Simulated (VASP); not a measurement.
# CsPbBr3 (Pm-3m) in VASP: single point with PBE

Aim: the single point of CsPbBr3 with PBE.

Program: VASP 6.6.1. These are calculated values, not measurements. Logs are shortened: lines on timing, memory, paths and dates and some standing lists are left out, and cuts for length are marked.

## Step 1: The cell of the first run

It takes space group Pm-3m (No. 221, cubic). The conventional cell has a = 5.605 Å, b = 5.605 Å, c = 5.605 Å, α = 90.00°, β = 90.00°, γ = 90.00°. Pb (site symmetry m-3m) has 6 Br at 2.80 Å within 3.7 Å. Cs (site symmetry m-3m) has 12 Br at 3.96 Å and 8 Pb at 4.85 Å within 5.2 Å. Br (site symmetry 4/mmm) has 2 Pb at 2.80 Å within 3.7 Å.

## Step 2: Single point, PBE

The input, INCAR:

```
SYSTEM = CsPbBr3
ALGO = Normal ; EDIFF = 1E-6
ENCUT = 500 ; GGA = PE
GGA_COMPAT = .False. ; ISIF = 2
ISMEAR = -1 ; LASPH = .True.
LCHARG = .True. ; LELF = .True.
LREAL = .False. ; LVHAR = .True.
LWAVE = .False. ; NBANDS = 30
NELM = 120 ; PREC = Accurate
SIGMA = 0.01
```

The input, KPOINTS:

```
k-points
0
Gamma
  4 4 4
  0 0 0
```

The input, POSCAR:

```
CsPbBr3
1.0
    5.6050000000      0.0000000000      0.0000000000
    0.0000000000      5.6050000000      0.0000000000
    0.0000000000      0.0000000000      5.6050000000
Pb Cs Br
1 1 3
Direct
    0.5000000000      0.5000000000      0.5000000000
    0.0000000000      0.0000000000      0.0000000000
    0.0000000000      0.5000000000      0.5000000000
    0.5000000000      0.0000000000      0.5000000000
    0.5000000000      0.5000000000      0.0000000000
```

Potentials or basis: VASP PAW PBE potentials, release 64 (Pb_d, Cs_sv, Br).

Run with:

```sh
$ cat potpaw_PBE.64/Pb_d/POTCAR potpaw_PBE.64/Cs_sv/POTCAR potpaw_PBE.64/Br/POTCAR > POTCAR
$ mpirun -np 1 vasp_std > vasp.out
```

OUTCAR:

```text
SYSTEM = CsPbBr3
   EDIFF = 1E-6
   ENCUT = 500
   GGA = PE
   ISIF = 2
   ISMEAR = -1
   LASPH = .True.
   LREAL = .False.
   NELM = 120
   PREC = Accurate

 ion  position               nearest neighbor table
   1  0.500  0.500  0.500-   3 2.80   4 2.80   5 2.80   5 2.80   4 2.80   3 2.80
   2  0.000  0.000  0.000-
   3  0.000  0.500  0.500-   1 2.80   1 2.80
   4  0.500  0.000  0.500-   1 2.80   1 2.80
   5  0.500  0.500  0.000-   1 2.80   1 2.80

  LATTYP: Found a simple cubic cell.
 ALAT       =     5.6050000000

  Lattice vectors:

 A1 = (   5.6050000000,   0.0000000000,   0.0000000000)
 A2 = (   0.0000000000,   5.6050000000,   0.0000000000)
 A3 = (   0.0000000000,   0.0000000000,   5.6050000000)

Analysis of symmetry for initial positions (statically):
=====================================================================
 Subroutine PRICEL returns:
 Original cell was already a primitive cell.

 Routine SETGRP: Setting up the symmetry group for a
 simple cubic supercell.

 Subroutine GETGRP returns: Found 48 space group operations
 (whereof 48 operations were pure point group operations)
 out of a pool of 48 trial point group operations.

The static configuration has the point symmetry O_h .

Analysis of symmetry for dynamics (positions and initial velocities):
=====================================================================
 Subroutine PRICEL returns:
 Original cell was already a primitive cell.

 Routine SETGRP: Setting up the symmetry group for a
 simple cubic supercell.

 Subroutine GETGRP returns: Found 48 space group operations
 (whereof 48 operations were pure point group operations)
 out of a pool of 48 trial point group operations.

The dynamic configuration has the point symmetry O_h .

 Subroutine INISYM returns: Found 48 space group operations
 (whereof 48 operations are pure point group operations),
 and found     1 'primitive' translations

----------------------------------------------------------------------------------------

                                     Primitive cell

  volume of cell :     176.0868

  direct lattice vectors                    reciprocal lattice vectors
[... 66 lines left out ...]
   NGX,Y,Z   is equivalent  to a cutoff of  12.46, 12.46, 12.46 a.u.
   NGXF,Y,Z  is equivalent  to a cutoff of  24.91, 24.91, 24.91 a.u.
 SYSTEM =  CsPbBr3
   PREC   = accura    normal or accurate (medium, high low for compatibility)
   ISTART =      0    job   : 0-new  1-cont  2-samecut
   ICHARG =      2    charge: 1-file 2-atom 10-const
   ISPIN  =      1    spin polarized calculation?
   LNONCOLLINEAR =      F non collinear calculations
   LSORBIT =      F    spin-orbit coupling
   LASPH  =      T    aspherical Exc in radial PAW
   ENCUT  =  500.0 eV  36.75 Ry    6.06 a.u.  10.22 10.22 10.22*2*pi/ulx,y,z
   NELM   =    120;   NELMIN=  2; NELMDL= -5     # of ELM steps
   EDIFF  = 0.1E-05   stopping-criterion for ELM
   LREAL  =      F    real-space projection
[... 7 lines left out ...]
   TEBEG  =    0.0;   TEEND  =   0.0 temperature during run
   PSTRESS=    0.0 pullay stress
   NELECT =      44.0000    total number of electrons
   NUPDOWN=      -1.0000    fix difference up-down
   EMIN   =  10.00;   EMAX   =-10.00  energy-range for DOS
   EFERMI =   0.00;   METHOD = LEGACY
   ISMEAR =    -1;   SIGMA  =   0.01  broadening in eV -4-tet -1-fermi 0-gaus
   EFERMI_NEDOS =   21; number of points for ismear=-14 and -15
   IALGO  =     38    algorithm
   IMIX   =      4    mixing-type and parameters
     AMIX     =   0.40;   BMIX     =  1.00
     AMIX_MAG =   1.60;   BMIX_MAG =  1.00
  volume/ion in A,a.u.               =      35.22       237.66
  Fermi-wavevector in a.u.,A,eV,Ry     =   1.031138  1.948568 14.466333  1.063245
  Thomas-Fermi vector in A             =   2.165271
   LORBIT       =      0    0 simple, 1 ext, 2 COOP (PROOUT), +10 PAW based schemes
   GGA     = PE    functional components
   LHFCALC =     F    Hartree Fock is set to
   AEXX    =    0.0000 exact exchange contribution
   IVDW    =     0    specifies the selected vdW correction
   LEPSILON=     F    determine dielectric tensor
   LRPA    =     F    only Hartree local field effects (RPA)
 non-spin polarized calculation
  energy-cutoff  :      500.00
  volume of cell :      176.09
 maximum number of plane-waves:      4492
 NGX is ok and might be reduce to    42

 number of electron      43.9999998 magnetization

 Free energy of the ion-electron system (eV)
  ---------------------------------------------------
  ext. energy  EPLUGINS =         0.00000000
  ---------------------------------------------------
  free energy    TOTEN  =       -15.19978332 eV

  energy without entropy =      -15.19978332  energy(sigma->0) =      -15.19978332

 E-fermi :   3.4264     XC(G=0):  -8.2381

 val. band max:        3.1559931941   @ k =   0.5000   0.5000   0.5000
 cond. band min:       3.9925177923   @ k =   0.5000   0.5000   0.5000
 fundamental gap:      0.8365245981
 Fermi energy:         3.4264228934

 k-point     1 :       0.0000    0.0000    0.0000
  band No.  band energies     occupation
      1     -19.1305      2.00000
      2     -14.5671      2.00000
      3     -14.5671      2.00000
      4     -14.2165      2.00000
      5     -14.2165      2.00000
      6     -14.2165      2.00000
[... 319 lines left out ...]
     29       7.4761      0.00000
     30       8.7919      0.00000

------------------------ aborting loop because EDIFF is reached ----------------------------------------

  FORCE on cell =-STRESS in cart. coord.  units (eV):
  Direction    XX          YY          ZZ          XY          YZ          ZX
  --------------------------------------------------------------------------------------
  -------------------------------------------------------------------------------------
  Total        7.0160780      7.0160780      7.0160780     -0.0000000      0.0000000     -0.0000000
  in kB       63.8378335     63.8378335     63.8378335     -0.0000000      0.0000000     -0.0000000
  external PRESSURE =      63.8378335 kB  Pullay stress =       0.0000000 kB

 VOLUME and BASIS-vectors are now :
 -----------------------------------------------------------------------------
  energy-cutoff  :      500.00
  volume of cell :      176.09
      direct lattice vectors                 reciprocal lattice vectors
     5.605000000  0.000000000  0.000000000     0.178412132  0.000000000  0.000000000
     0.000000000  5.605000000  0.000000000     0.000000000  0.178412132  0.000000000
     0.000000000  0.000000000  5.605000000     0.000000000  0.000000000  0.178412132

 POSITION                                       TOTAL-FORCE (eV/Angst)
 -----------------------------------------------------------------------------------
      2.80250      2.80250      2.80250         0.000000      0.000000      0.000000
      0.00000      0.00000      0.00000         0.000000      0.000000      0.000000
      0.00000      2.80250      2.80250         0.000000      0.000000      0.000000
      2.80250      0.00000      2.80250         0.000000      0.000000      0.000000
      2.80250      2.80250      0.00000         0.000000      0.000000      0.000000
 -----------------------------------------------------------------------------------
    total drift:                                0.000000     -0.000000     -0.000000

  FREE ENERGIE OF THE ION-ELECTRON SYSTEM (eV)
  ---------------------------------------------------
  free  energy   TOTEN  =       -15.1997833192 eV

  energy  without entropy=      -15.1997833192  energy(sigma->0) =      -15.19978332
```

OSZICAR:

```text
N       E                     dE             d eps       ncg     rms          rms(c)
DAV:   1     0.388101568218E+03    0.38810E+03   -0.18667E+04   600   0.130E+03
DAV:   2     0.294564281016E+02   -0.35865E+03   -0.34224E+03   676   0.302E+02
DAV:   3    -0.139462758388E+02   -0.43403E+02   -0.42913E+02   750   0.115E+02
DAV:   4    -0.155508790398E+02   -0.16046E+01   -0.16005E+01   756   0.269E+01
DAV:   5    -0.156022597851E+02   -0.51381E-01   -0.51359E-01   760   0.443E+00    0.571E+00
DAV:   6    -0.152188505262E+02    0.38341E+00   -0.61114E-01   838   0.786E+00    0.342E+00
DAV:   7    -0.151938163839E+02    0.25034E-01   -0.45039E-01   922   0.404E+00    0.998E-01
DAV:   8    -0.151988289122E+02   -0.50125E-02   -0.57352E-02   870   0.208E+00    0.247E-01
DAV:   9    -0.151995723970E+02   -0.74348E-03   -0.66027E-03   856   0.726E-01    0.122E-01
DAV:  10    -0.151997058210E+02   -0.13342E-03   -0.58595E-04   732   0.143E-01    0.457E-02
DAV:  11    -0.151997814474E+02   -0.75626E-04   -0.21145E-04   788   0.127E-01    0.205E-02
DAV:  12    -0.151997854584E+02   -0.40110E-05   -0.25466E-05   910   0.352E-02    0.155E-02
DAV:  13    -0.151997831152E+02    0.23432E-05   -0.54999E-06   776   0.223E-02    0.586E-03
DAV:  14    -0.151997833192E+02   -0.20397E-06   -0.16192E-06   576   0.997E-03
   1 F= -.15199783E+02 E0= -.15199783E+02  d E =-.157790E-13
```

stdout:

```text
POSCAR found type information on POSCAR PbCsBr
 POSCAR found :  3 types and       5 ions
 scaLAPACK will be used
 LDA part: xc-table for (Slater+PW92), standard interpolation
 POSCAR, INCAR and KPOINTS ok, starting setup
 FFT: planning ... GRIDC
 FFT: planning ... GRID_SOFT
 FFT: planning ... GRID
 WAVECAR not read
 entering main loop
```

Run time: 91 s. Hardware: 1 thread of Intel Xeon (Emerald Rapids), shared host; peak memory 0.28 GiB.

What came out:

```yaml
Free_energy: -15.1998 eV
Pressure: 6.4 GPa
Band_gap_on_the_k_mesh: 0.84 eV
```

Caveat: the cell stands under pressure; spin-orbit coupling is left out, which moves the levels of the heavy elements. A k mesh can miss the band edges.
